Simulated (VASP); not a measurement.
# PbF2 (Fm-3m) in VASP: single point with HSE06

Aim: the single point of PbF2 with HSE06.

All numbers are computed with VASP 6.6.1; they aren't measurements. Logs are shortened: lines on timing, memory, paths and dates and some standing lists are left out, and cuts for length are marked.

## 1. The cell of the first run

It takes space group Fm-3m (No. 225, cubic). Conventional cell: a = 6.001 Å, b = 6.001 Å, c = 6.001 Å, α = 90.00°, β = 90.00°, γ = 90.00°. Within 3.4 Å of Pb (site symmetry m-3m) lie 8 F at 2.60 Å. Within 3.4 Å of F (site symmetry -43m) lie 4 Pb at 2.60 Å and 6 F at 3.00 Å.

## 2. Single point, HSE06

Input file POSCAR:

```
PbF2
1.0
    0.0000000000      3.0003644987      3.0003644987
    3.0003644987      0.0000000000      3.0003644987
    3.0003644987      3.0003644987      0.0000000000
Pb F
1 2
Direct
    0.0000000000      0.0000000000      0.0000000000
    0.2500000000      0.2500000000      0.2500000000
    0.7500000000      0.7500000000      0.7500000000
```

Input file INCAR.step1:

```
SYSTEM = PbF2
PREC = Accurate
ENCUT = 520
EDIFF = 1E-5
ISMEAR = 0
SIGMA = 0.05
LREAL = .False.
LASPH = .True.
NELM = 100
ALGO = Normal
ISIF = 2
LWAVE = .True.
LCHARG = .False.
GGA = PE
NBANDS = 21
KPAR = 2
```

Input file INCAR.step2:

```
SYSTEM = PbF2
PREC = Accurate
ENCUT = 520
EDIFF = 1E-7
ISMEAR = 0
SIGMA = 0.05
LREAL = .False.
LASPH = .True.
NELM = 100
ALGO = Normal
ISIF = 2
LWAVE = .False.
LCHARG = .False.
GGA = PE
LHFCALC = .True.
HFSCREEN = 0.2079
PRECFOCK = Normal
ISTART = 1
NBANDS = 21
KPAR = 2
```

Input file KPOINTS:

```
Automatic mesh
0
Gamma
  6 6 6
  0 0 0
```

Potentials or basis: VASP PAW PBE potentials, release 64 (Pb_d, F).

The run is started by

```
cat potpaw_PBE.64/Pb_d/POTCAR potpaw_PBE.64/F/POTCAR > POTCAR
cp INCAR.step1 INCAR
mpirun -np 2 vasp_std > vasp.out
cp INCAR.step2 INCAR
mpirun -np 2 vasp_std > vasp.out
```

OUTCAR:

```text
SYSTEM = PbF2
   PREC = Accurate
   ENCUT = 520
   EDIFF = 1E-7
   ISMEAR = 0
   LREAL = .False.
   LASPH = .True.
   NELM = 100
   ISIF = 2
   GGA = PE
   LHFCALC = .True.
   HFSCREEN = 0.2079
   PRECFOCK = Normal
   ISTART = 1

 ion  position               nearest neighbor table
   1  0.000  0.000  0.000-   3 2.60   3 2.60   3 2.60   2 2.60   3 2.60   2 2.60   2 2.60   2 2.60

   2  0.250  0.250  0.250-   1 2.60   1 2.60   1 2.60   1 2.60
   3  0.750  0.750  0.750-   1 2.60   1 2.60   1 2.60   1 2.60

  LATTYP: Found a face centered cubic cell.
 ALAT       =     6.0007289974

  Lattice vectors:

 A1 = (   0.0000000000,   3.0003644987,   3.0003644987)
 A2 = (   3.0003644987,   0.0000000000,   3.0003644987)
 A3 = (   3.0003644987,   3.0003644987,   0.0000000000)

Analysis of symmetry for initial positions (statically):
=====================================================================
 Subroutine PRICEL returns:
 Original cell was already a primitive cell.

 Routine SETGRP: Setting up the symmetry group for a
 face centered cubic supercell.

 Subroutine GETGRP returns: Found 48 space group operations
 (whereof 48 operations were pure point group operations)
 out of a pool of 48 trial point group operations.

The static configuration has the point symmetry O_h .

Analysis of symmetry for dynamics (positions and initial velocities):
=====================================================================
 Subroutine PRICEL returns:
 Original cell was already a primitive cell.

 Routine SETGRP: Setting up the symmetry group for a
 face centered cubic supercell.

 Subroutine GETGRP returns: Found 48 space group operations
 (whereof 48 operations were pure point group operations)
 out of a pool of 48 trial point group operations.

The dynamic configuration has the point symmetry O_h .

 Subroutine INISYM returns: Found 48 space group operations
 (whereof 48 operations are pure point group operations),
 and found     1 'primitive' translations

----------------------------------------------------------------------------------------

                                     Primitive cell

  volume of cell :      54.0197

  direct lattice vectors                    reciprocal lattice vectors
     0.000000000  3.000364499  3.000364499    -0.166646419  0.166646419  0.166646419
     3.000364499  0.000000000  3.000364499     0.166646419 -0.166646419  0.166646419
     3.000364499  3.000364499  0.000000000     0.166646419  0.166646419 -0.166646419

  length of vectors
     4.243156166  4.243156166  4.243156166     0.288640065  0.288640065  0.288640065

  position of ions in fractional coordinates (direct lattice)
     0.000000000  0.000000000  0.000000000
     0.250000000  0.250000000  0.250000000
     0.750000000  0.750000000  0.750000000

  ion indices of the primitive-cell ions
   primitive index   ion index
                 1           1
                 2           2
                 3           3

----------------------------------------------------------------------------------------

 KPOINTS: Automatic mesh

Automatic generation of k-mesh.
 Grid dimensions read from file:
 generate k-points for:    6    6    6

 Generating k-lattice:

  Cartesian coordinates                     Fractional coordinates (reciprocal lattice)
    -0.027774403  0.027774403  0.027774403     0.166666667  0.000000000  0.000000000
     0.027774403 -0.027774403  0.027774403     0.000000000  0.166666667  0.000000000
     0.027774403  0.027774403 -0.027774403     0.000000000  0.000000000  0.166666667

  Length of vectors
     0.048106677  0.048106677  0.048106677

  Shift w.r.t. Gamma in fractional coordinates (k-lattice)
     0.000000000  0.000000000  0.000000000

 Subroutine IBZKPT returns following result:
 ===========================================

 Found     16 irreducible k-points:

 Following reciprocal coordinates:
            Coordinates               Weight
  0.000000  0.000000  0.000000      1.000000
  0.166667  0.000000  0.000000      8.000000
  0.333333  0.000000  0.000000      8.000000
  0.500000  0.000000  0.000000      4.000000
  0.166667  0.166667  0.000000      6.000000
  0.333333  0.166667  0.000000     24.000000
[... 8 lines left out ...]
 -0.333333  0.333333  0.166667     24.000000
 -0.333333  0.500000  0.166667     12.000000
   k-points           NKPTS =     16   k-points in BZ     NKDIM =    216   number of bands    NBANDS=     21
   number of dos      NEDOS =    301   number of ions     NIONS =      3
   total plane-waves  NPLWV =  32768
   dimension x,y,z NGX =    32 NGY =   32 NGZ =   32
   dimension x,y,z NGXF=    64 NGYF=   64 NGZF=   64
   ions per type =               1   2
   NGX,Y,Z   is equivalent  to a cutoff of  12.54, 12.54, 12.54 a.u.
   NGXF,Y,Z  is equivalent  to a cutoff of  25.08, 25.08, 25.08 a.u.
 SYSTEM =  PbF2
   PREC   = accura    normal or accurate (medium, high low for compatibility)
   ISTART =      1    job   : 0-new  1-cont  2-samecut
   ICHARG =      0    charge: 1-file 2-atom 10-const
   ISPIN  =      1    spin polarized calculation?
   LNONCOLLINEAR =      F non collinear calculations
   LSORBIT =      F    spin-orbit coupling
   LASPH  =      T    aspherical Exc in radial PAW
   ENCUT  =  520.0 eV  38.22 Ry    6.18 a.u.   7.89  7.89  7.89*2*pi/ulx,y,z
   NELM   =    100;   NELMIN=  2; NELMDL=  0     # of ELM steps
   EDIFF  = 0.1E-06   stopping-criterion for ELM
   LREAL  =      F    real-space projection
   EDIFFG = 0.1E-05   stopping-criterion for IOM
   NSW    =      0    number of steps for IOM
   IBRION =     -1    ionic relax: 0-MD 1-quasi-New 2-CG
   NFREE  =      0    steps in history (QN), initial steepest desc. (CG)
   ISIF   =      2    stress and relaxation
   ISYM   =      3    0-nonsym 1-usesym 2-fastsym
   POTIM  = 0.5000    time-step for ionic-motion
   TEBEG  =    0.0;   TEEND  =   0.0 temperature during run
   PSTRESS=    0.0 pullay stress
   NELECT =      28.0000    total number of electrons
   NUPDOWN=      -1.0000    fix difference up-down
   EMIN   =  10.00;   EMAX   =-10.00  energy-range for DOS
   EFERMI =   0.00;   METHOD = LEGACY
   ISMEAR =     0;   SIGMA  =   0.05  broadening in eV -4-tet -1-fermi 0-gaus
   EFERMI_NEDOS =   21; number of points for ismear=-14 and -15
   IALGO  =     38    algorithm
   IMIX   =      1    mixing-type and parameters
     AMIX     =   0.40;   BMIX     =  1.00
     AMIX_MAG =   1.60;   BMIX_MAG =  1.00
  volume/ion in A,a.u.               =      18.01       121.51
  Fermi-wavevector in a.u.,A,eV,Ry     =   1.315054  2.485091 23.529456  1.729366
  Thomas-Fermi vector in A             =   2.445263
   LORBIT       =      0    0 simple, 1 ext, 2 COOP (PROOUT), +10 PAW based schemes
   GGA     = PE    functional components
   LHFCALC =     T    Hartree Fock is set to
   PRECFOCK=normal    Normal, Fast or Accurate (Low or Medium for compatibility)
   ENCUT4O =  -1.0   cutoff for four orbital integrals eV
   NKREDX  =     1    reduce k-point grid by
   NKREDY  =     1    reduce k-point grid by
   NKREDZ  =     1    reduce k-point grid by
   AEXX    =    0.2500 exact exchange contribution
   HFSCREEN=    0.2079 screening length (either q_TF or 0.3 A-1)
   HFSCREENC=   0.2079 screening length for correlation (either q_TF or 0.3 A-1)
   ENCUTFOCK=  -1.0 apply spherical cutoff to Coloumb kernel
   IVDW    =     0    specifies the selected vdW correction
   LEPSILON=     F    determine dielectric tensor
   LRPA    =     F    only Hartree local field effects (RPA)
 non-spin polarized calculation
 Gauss-broadening in eV      SIGMA  =   0.05
  energy-cutoff  :      520.00
  volume of cell :       54.02
 maximum number of plane-waves:      1464
  NGX = 24; NGY = 24; NGZ = 24

 number of electron      28.0000030 magnetization

 Free energy of the ion-electron system (eV)
  ---------------------------------------------------
  ext. energy  EPLUGINS =         0.00000000
  ---------------------------------------------------
  free energy    TOTEN  =       -17.83090922 eV

  energy without entropy =      -17.83090922  energy(sigma->0) =      -17.83090922

 E-fermi :   0.7538     XC(G=0):  -7.5905

 val. band max:        0.4593301949   @ k =  -0.3333   0.5000   0.1667
 cond. band min:       6.2425194532   @ k =   0.5000   0.5000   0.0000
 fundamental gap:      5.7831892582
 Fermi energy:         0.7537873939

 k-point     1 :       0.0000    0.0000    0.0000
  band No.  band energies     occupation
      1     -22.4849      2.00000
      2     -21.9150      2.00000
      3     -15.0751      2.00000
      4     -15.0751      2.00000
      5     -15.0751      2.00000
      6     -15.0122      2.00000
[... 13 lines left out ...]
     20      17.1170      0.00000
     21      19.6301      0.00000

 k-point     2 :       0.1667    0.0000    0.0000
  band No.  band energies     occupation
      1     -22.4376      2.00000
      2     -21.9565      2.00000
      3     -15.0658      2.00000
      4     -15.0658      2.00000
      5     -15.0275      2.00000
      6     -15.0118      2.00000
[... 13 lines left out ...]
     20      16.4904      0.00000
     21      18.5011      0.00000

 k-point     3 :       0.3333    0.0000    0.0000
  band No.  band energies     occupation
      1     -22.3234      2.00000
      2     -22.0581      2.00000
      3     -15.0561      2.00000
      4     -15.0561      2.00000
      5     -15.0021      2.00000
      6     -15.0020      2.00000
[... 13 lines left out ...]
     20      15.8816      0.00000
     21      16.8602      0.00000
[... 265 lines left out ...]
 k-point    15 :      -0.3333    0.3333    0.1667
  band No.  band energies     occupation
      1     -22.1884      2.00000
      2     -22.1736      2.00000
      3     -15.0299      2.00000
      4     -15.0178      2.00000
      5     -14.9991      2.00000
      6     -14.9574      2.00000
[... 13 lines left out ...]
     20      18.6105      0.00000
     21      18.6149      0.00000

 k-point    16 :      -0.3333    0.5000    0.1667
  band No.  band energies     occupation
      1     -22.2063      2.00000
      2     -22.1514      2.00000
      3     -15.0341      2.00000
      4     -15.0006      2.00000
      5     -14.9964      2.00000
      6     -14.9671      2.00000
[... 13 lines left out ...]
     20      17.3593      0.00000
     21      18.7781      0.00000

------------------------ aborting loop because EDIFF is reached ----------------------------------------

  FORCE on cell =-STRESS in cart. coord.  units (eV):
  Direction    XX          YY          ZZ          XY          YZ          ZX
  --------------------------------------------------------------------------------------
  -------------------------------------------------------------------------------------
  Total       -0.5842131     -0.5842131     -0.5842131     -0.0000000      0.0000000     -0.0000000
  in kB      -17.3272582    -17.3272582    -17.3272582     -0.0000000      0.0000000     -0.0000000
  external PRESSURE =     -17.3272582 kB  Pullay stress =       0.0000000 kB

 VOLUME and BASIS-vectors are now :
 -----------------------------------------------------------------------------
  energy-cutoff  :      520.00
  volume of cell :       54.02
      direct lattice vectors                 reciprocal lattice vectors
     0.000000000  3.000364499  3.000364499    -0.166646419  0.166646419  0.166646419
     3.000364499  0.000000000  3.000364499     0.166646419 -0.166646419  0.166646419
     3.000364499  3.000364499  0.000000000     0.166646419  0.166646419 -0.166646419

 POSITION                                       TOTAL-FORCE (eV/Angst)
 -----------------------------------------------------------------------------------
      0.00000      0.00000      0.00000         0.000000      0.000000     -0.000000
      1.50018      1.50018      1.50018         0.000000      0.000000      0.000000
      4.50055      4.50055      4.50055        -0.000000     -0.000000     -0.000000
 -----------------------------------------------------------------------------------
    total drift:                                0.000000      0.000000      0.000000

  FREE ENERGIE OF THE ION-ELECTRON SYSTEM (eV)
  ---------------------------------------------------
  free  energy   TOTEN  =       -17.8309092239 eV

  energy  without entropy=      -17.8309092239  energy(sigma->0) =      -17.83090922
```

It took 25 min on 2 MPI ranks of Intel Xeon Platinum 8488C (Sapphire Rapids), shared host; peak memory 0.3 GiB.

Results:

| Item | Value |
| --- | --- |
| Free energy | -17.8309 eV |
| Pressure | -1.7 GPa |
| Band gap on the k mesh | 5.78 eV (least direct gap 5.88 eV) |

Caveat: the PAW data sets were made with another functional, which shifts forces and pressure a little; spin-orbit coupling is left out, which moves the levels of the heavy elements. A k mesh can miss the band edges.
